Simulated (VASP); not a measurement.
# Cs (P1) in VASP: further runs

Cs is run at these levels: PBE; tasks: single point, relaxation of cell and atoms.

All numbers are computed with VASP 6.6.1; they aren't measurements. Logs are shortened: lines on timing, memory, paths and dates and some standing lists are left out, and cuts for length are marked.

## Step 1: The cell of the first run

The typed cell holds 6 atoms: a = 10.528 Å, b = 9.646 Å, c = 10.259 Å, α = 123.16°, β = 115.63°, γ = 95.78°.

The cell was generated, and may not be a known phase.

## Step 2: Single point, PBE

INCAR

```
  PREC = Accurate
  ENCUT = 520
  EDIFF = 1E-7
  ISMEAR = 0
  SIGMA = 0.1
  LREAL = False
  LASPH = True
  NELM = 60
  ALGO = Fast
  ISIF = 2
  LWAVE = False
  LCHARG = False
  GGA = PE
  NBANDS = 36
```

KPOINTS

```
Automatic mesh
0
Gamma
  2 2 2
```

POSCAR

```
Cs
1.0
   10.4634229332      0.9167658212     -0.7124379960
   -1.8736862406      9.4022287026     -1.0605338272
   -3.4397252595     -5.5501239778      7.9122076097
Cs
6
Direct
    0.0272786264      0.6761424220     -0.1920431032
    0.3030217560      0.2881774143     -0.0262695222
    0.6237382953      0.9173926872      0.7230386700
    0.6412118992      0.0252190502      0.2918761340
   -0.0811001094      0.6107180991      0.2176349050
    0.2766184518      0.3068323647      0.4850974885
```

Potentials or basis: VASP PAW PBE potentials, release 64 (Cs_sv).

The run is started by

```
$ cat potpaw_PBE.64/Cs_sv/POTCAR > POTCAR
$ mpirun -np 1 vasp_std > vasp.out
```

OUTCAR:

```text
PREC = Accurate
   ENCUT = 520
   EDIFF = 1E-7
   ISMEAR = 0
   LREAL = False
   LASPH = True
   NELM = 60
   ISIF = 2
   GGA = PE

 ion  position               nearest neighbor table
   1  0.027  0.676  0.808-
   2  0.303  0.288  0.974-
   3  0.624  0.917  0.723-
   4  0.641  0.025  0.292-
   5  0.919  0.611  0.218-
   6  0.277  0.307  0.485-

  LATTYP: Found a triclinic cell.
 ALAT       =     9.6455863846
 B/A-ratio  =     1.4040458054
 C/A-ratio  =     1.1481064541
 COS(alpha) =     0.0016327484
 COS(beta)  =     0.6025243033
 COS(gamma) =     0.6339141615

  Lattice vectors:

 A1 = (  -1.8736862406,   9.4022287026,  -1.0605338272)
 A2 = (   8.5897366926,  10.3189945238,  -1.7729718232)
 A3 = (  -7.0236976737,   4.6333581566,  -7.1997696137)

Analysis of symmetry for initial positions (statically):
=====================================================================
 Subroutine PRICEL returns:
 Original cell was already a primitive cell.

 Routine SETGRP: Setting up the symmetry group for a
 triclinic supercell.

 Subroutine GETGRP returns: Found  1 space group operations
 (whereof  1 operations were pure point group operations)
 out of a pool of  2 trial point group operations.

The static configuration has the point symmetry C_1 .

Analysis of symmetry for dynamics (positions and initial velocities):
=====================================================================
 Subroutine PRICEL returns:
 Original cell was already a primitive cell.

 Routine SETGRP: Setting up the symmetry group for a
 triclinic supercell.

 Subroutine GETGRP returns: Found  1 space group operations
 (whereof  1 operations were pure point group operations)
 out of a pool of  2 trial point group operations.

The dynamic configuration has the point symmetry C_1 .

 Subroutine INISYM returns: Found  1 space group operations
 (whereof  1 operations are pure point group operations),
 and found     1 'primitive' translations

----------------------------------------------------------------------------------------

                                     Primitive cell

  volume of cell :     703.2959

  direct lattice vectors                    reciprocal lattice vectors
    10.463422933  0.916765821 -0.712437996     0.097407499  0.026266242  0.060771400
    -1.873686241  9.402228703 -1.060533827    -0.004691514  0.114230991  0.078089286
    -3.439725259 -5.550123978  7.912207610     0.008142013  0.017676343  0.142325915

  length of vectors
    10.527642041  9.645586385 10.258587392     0.117776481  0.138450953  0.143650310

  position of ions in fractional coordinates (direct lattice)
     0.027278626  0.676142422  0.807956897
     0.303021756  0.288177414  0.973730478
     0.623738295  0.917392687  0.723038670
     0.641211899  0.025219050  0.291876134
     0.918899891  0.610718099  0.217634905
     0.276618452  0.306832365  0.485097489

  ion indices of the primitive-cell ions
   primitive index   ion index
                 1           1
                 2           2
                 3           3
                 4           4
                 5           5
                 6           6

----------------------------------------------------------------------------------------

 KPOINTS: Automatic mesh

Automatic generation of k-mesh.
 Grid dimensions read from file:
 generate k-points for:    2    2    2

 Generating k-lattice:

  Cartesian coordinates                     Fractional coordinates (reciprocal lattice)
     0.048703750  0.013133121  0.030385700     0.500000000 -0.000000000 -0.000000000
    -0.002345757  0.057115496  0.039044643     0.000000000  0.500000000  0.000000000
     0.004071006  0.008838172  0.071162957     0.000000000  0.000000000  0.500000000

  Length of vectors
     0.058888241  0.069225476  0.071825155

  Shift w.r.t. Gamma in fractional coordinates (k-lattice)
     0.000000000  0.000000000  0.000000000

 Subroutine IBZKPT returns following result:
 ===========================================

 Found      8 irreducible k-points:

 Following reciprocal coordinates:
            Coordinates               Weight
  0.000000  0.000000  0.000000      1.000000
  0.500000  0.000000 -0.000000      1.000000
  0.000000  0.500000 -0.000000      1.000000
  0.500000  0.500000 -0.000000      1.000000
  0.000000  0.000000  0.500000      1.000000
  0.500000  0.000000  0.500000      1.000000
  0.000000  0.500000  0.500000      1.000000
  0.500000  0.500000  0.500000      1.000000
   k-points           NKPTS =      8   k-points in BZ     NKDIM =      8   number of bands    NBANDS=     36
   number of dos      NEDOS =    301   number of ions     NIONS =      6
   total plane-waves  NPLWV = 460800
   dimension x,y,z NGX =    80 NGY =   72 NGZ =   80
   dimension x,y,z NGXF=   160 NGYF=  144 NGZF=  160
   ions per type =               6
   NGX,Y,Z   is equivalent  to a cutoff of  12.63, 12.41, 12.96 a.u.
   NGXF,Y,Z  is equivalent  to a cutoff of  25.27, 24.82, 25.93 a.u.
 SYSTEM =  unknown system
   PREC   = accura    normal or accurate (medium, high low for compatibility)
   ISTART =      0    job   : 0-new  1-cont  2-samecut
   ICHARG =      2    charge: 1-file 2-atom 10-const
   ISPIN  =      1    spin polarized calculation?
   LNONCOLLINEAR =      F non collinear calculations
   LSORBIT =      F    spin-orbit coupling
   LASPH  =      T    aspherical Exc in radial PAW
   ENCUT  =  520.0 eV  38.22 Ry    6.18 a.u.  19.57 17.93 19.07*2*pi/ulx,y,z
   NELM   =     60;   NELMIN=  2; NELMDL= -5     # of ELM steps
   EDIFF  = 0.1E-06   stopping-criterion for ELM
   LREAL  =      F    real-space projection
   EDIFFG = 0.1E-05   stopping-criterion for IOM
   NSW    =      0    number of steps for IOM
   IBRION =     -1    ionic relax: 0-MD 1-quasi-New 2-CG
   NFREE  =      0    steps in history (QN), initial steepest desc. (CG)
   ISIF   =      2    stress and relaxation
   ISYM   =      2    0-nonsym 1-usesym 2-fastsym
   POTIM  = 0.5000    time-step for ionic-motion
   TEBEG  =    0.0;   TEEND  =   0.0 temperature during run
   PSTRESS=    0.0 pullay stress
   NELECT =      54.0000    total number of electrons
   NUPDOWN=      -1.0000    fix difference up-down
   EMIN   =  10.00;   EMAX   =-10.00  energy-range for DOS
   EFERMI =   0.00;   METHOD = LEGACY
   ISMEAR =     0;   SIGMA  =   0.10  broadening in eV -4-tet -1-fermi 0-gaus
   EFERMI_NEDOS =   21; number of points for ismear=-14 and -15
   IALGO  =     68    algorithm
   IMIX   =      4    mixing-type and parameters
     AMIX     =   0.40;   BMIX     =  1.00
     AMIX_MAG =   1.60;   BMIX_MAG =  1.00
  volume/ion in A,a.u.               =     117.22       791.01
  Fermi-wavevector in a.u.,A,eV,Ry     =   0.695814  1.314899  6.587365  0.484158
  Thomas-Fermi vector in A             =   1.778691
   LORBIT       =      0    0 simple, 1 ext, 2 COOP (PROOUT), +10 PAW based schemes
   GGA     = PE    functional components
   LHFCALC =     F    Hartree Fock is set to
   AEXX    =    0.0000 exact exchange contribution
   IVDW    =     0    specifies the selected vdW correction
   LEPSILON=     F    determine dielectric tensor
   LRPA    =     F    only Hartree local field effects (RPA)
 non-spin polarized calculation
 RMM-DIIS sequential band-by-band and
 Gauss-broadening in eV      SIGMA  =   0.10
  energy-cutoff  :      520.00
  volume of cell :      703.30
 maximum number of plane-waves:     18976
 NGX is ok and might be reduce to    80

 number of electron      53.9999999 magnetization

 Free energy of the ion-electron system (eV)
  ---------------------------------------------------
  ext. energy  EPLUGINS =         0.00000000
  ---------------------------------------------------
  free energy    TOTEN  =        -4.99349488 eV

  energy without entropy =       -4.95591444  energy(sigma->0) =       -4.97470466

 E-fermi :   0.5271     XC(G=0):  -5.3511

 val. band max:        0.5066564842   @ k =   0.0000   0.5000  -0.0000
 cond. band min:       0.5382964928   @ k =   0.5000   0.5000  -0.0000
 fundamental gap:      0.0316400086
 Fermi energy:         0.5271285573

 k-point     1 :       0.0000    0.0000    0.0000
  band No.  band energies     occupation
      1     -23.5201      2.00000
      2     -23.4953      2.00000
      3     -23.4675      2.00000
      4     -23.4630      2.00000
      5     -23.4547      2.00000
      6     -23.4355      2.00000
[... 28 lines left out ...]
     35       1.4684      0.00000
     36       1.5902      0.00000

 k-point     2 :       0.5000    0.0000   -0.0000
  band No.  band energies     occupation
      1     -23.5199      2.00000
      2     -23.4953      2.00000
      3     -23.4676      2.00000
      4     -23.4630      2.00000
      5     -23.4547      2.00000
      6     -23.4356      2.00000
[... 28 lines left out ...]
     35       1.6978      0.00000
     36       1.8121      0.00000

 k-point     3 :       0.0000    0.5000   -0.0000
  band No.  band energies     occupation
      1     -23.5198      2.00000
      2     -23.4953      2.00000
      3     -23.4678      2.00000
      4     -23.4628      2.00000
      5     -23.4548      2.00000
      6     -23.4356      2.00000
[... 28 lines left out ...]
     35       1.6981      0.00000
     36       1.8944      0.00000

 k-point     4 :       0.5000    0.5000   -0.0000
  band No.  band energies     occupation
      1     -23.5199      2.00000
      2     -23.4953      2.00000
      3     -23.4676      2.00000
      4     -23.4628      2.00000
      5     -23.4548      2.00000
      6     -23.4356      2.00000
[... 28 lines left out ...]
     35       1.8040      0.00000
     36       1.8547      0.00000

 k-point     5 :       0.0000    0.0000    0.5000
  band No.  band energies     occupation
      1     -23.5197      2.00000
      2     -23.4951      2.00000
      3     -23.4679      2.00000
      4     -23.4629      2.00000
      5     -23.4545      2.00000
      6     -23.4359      2.00000
[... 28 lines left out ...]
     35       1.7908      0.00000
     36       1.8751      0.00000

 k-point     6 :       0.5000    0.0000    0.5000
  band No.  band energies     occupation
      1     -23.5199      2.00000
      2     -23.4952      2.00000
      3     -23.4677      2.00000
      4     -23.4629      2.00000
      5     -23.4545      2.00000
      6     -23.4358      2.00000
[... 28 lines left out ...]
     35       1.6248      0.00000
     36       1.6785      0.00000

 k-point     7 :       0.0000    0.5000    0.5000
  band No.  band energies     occupation
      1     -23.5200      2.00000
      2     -23.4952      2.00000
      3     -23.4677      2.00000
      4     -23.4630      2.00000
      5     -23.4545      2.00000
      6     -23.4358      2.00000
[... 28 lines left out ...]
     35       1.5547      0.00000
     36       1.7847      0.00000

 k-point     8 :       0.5000    0.5000    0.5000
  band No.  band energies     occupation
      1     -23.5198      2.00000
      2     -23.4952      2.00000
      3     -23.4678      2.00000
      4     -23.4630      2.00000
      5     -23.4545      2.00000
      6     -23.4359      2.00000
[... 28 lines left out ...]
     35       1.7741      0.00000
     36       1.8784      0.00000

------------------------ aborting loop because EDIFF is reached ----------------------------------------

  FORCE on cell =-STRESS in cart. coord.  units (eV):
  Direction    XX          YY          ZZ          XY          YZ          ZX
  --------------------------------------------------------------------------------------
  -------------------------------------------------------------------------------------
  Total        0.0501834     -0.0049115      0.1510466      0.2008122     -0.2176250     -0.2372162
  in kB        0.1143227     -0.0111888      0.3440991      0.4574701     -0.4957713     -0.5404019
  external PRESSURE =       0.1490776 kB  Pullay stress =       0.0000000 kB

 VOLUME and BASIS-vectors are now :
 -----------------------------------------------------------------------------
  energy-cutoff  :      520.00
  volume of cell :      703.30
      direct lattice vectors                 reciprocal lattice vectors
    10.463422933  0.916765821 -0.712437996     0.097407499  0.026266242  0.060771400
    -1.873686241  9.402228703 -1.060533827    -0.004691514  0.114230991  0.078089286
    -3.439725259 -5.550123978  7.912207610     0.008142013  0.017676343  0.142325915

 POSITION                                       TOTAL-FORCE (eV/Angst)
 -----------------------------------------------------------------------------------
     -3.76060      1.89799      5.65622        -0.015979      0.007853     -0.010678
     -0.71867     -2.41701      7.18285        -0.025998      0.011638      0.015221
      2.32048      5.18440      4.30353        -0.019453      0.009920     -0.016234
      5.65804     -0.79499      1.82582         0.016979     -0.018000     -0.019691
      7.72194      5.37663      0.41963         0.030645      0.003741      0.016752
      0.65087      0.44615      3.31571         0.013807     -0.015152      0.014631
 -----------------------------------------------------------------------------------
    total drift:                                0.000027     -0.000004      0.000006

  FREE ENERGIE OF THE ION-ELECTRON SYSTEM (eV)
  ---------------------------------------------------
  free  energy   TOTEN  =        -4.9934948821 eV

  energy  without entropy=       -4.9559144404  energy(sigma->0) =       -4.97470466
```

It took 3.4 min on 1 thread of Intel Xeon 6975P-C (Granite Rapids), shared host; peak memory 0.92 GiB.

What came out:

- Free energy: -4.9935 eV
- Pressure: 0.0 GPa
- Largest force: 0.035 eV/Å
- Band gap on the k mesh: zero (bands 27 and 28 overlap by 0.52 eV)

Forces in eV/Å, atoms in the order of the input:
```
Cs  -0.016  0.008 -0.011
Cs  -0.026  0.012  0.015
Cs  -0.019  0.010 -0.016
Cs   0.017 -0.018 -0.020
Cs   0.031  0.004  0.017
Cs   0.014 -0.015  0.015
```

Stress tensor (GPa, compression positive):
```
 0.01  0.05 -0.05
 0.05  0.00 -0.05
-0.05 -0.05  0.03
```

Caveat: the k points lie up to 0.38 Å⁻¹ apart, too coarse for converged energies and pressures of a metal; spin-orbit coupling is left out, which moves the levels of the heavy elements.

(Part 1 of 2 ends here.)

The gap in the log of VASP goes by the Fermi energy; the results here count the filled bands.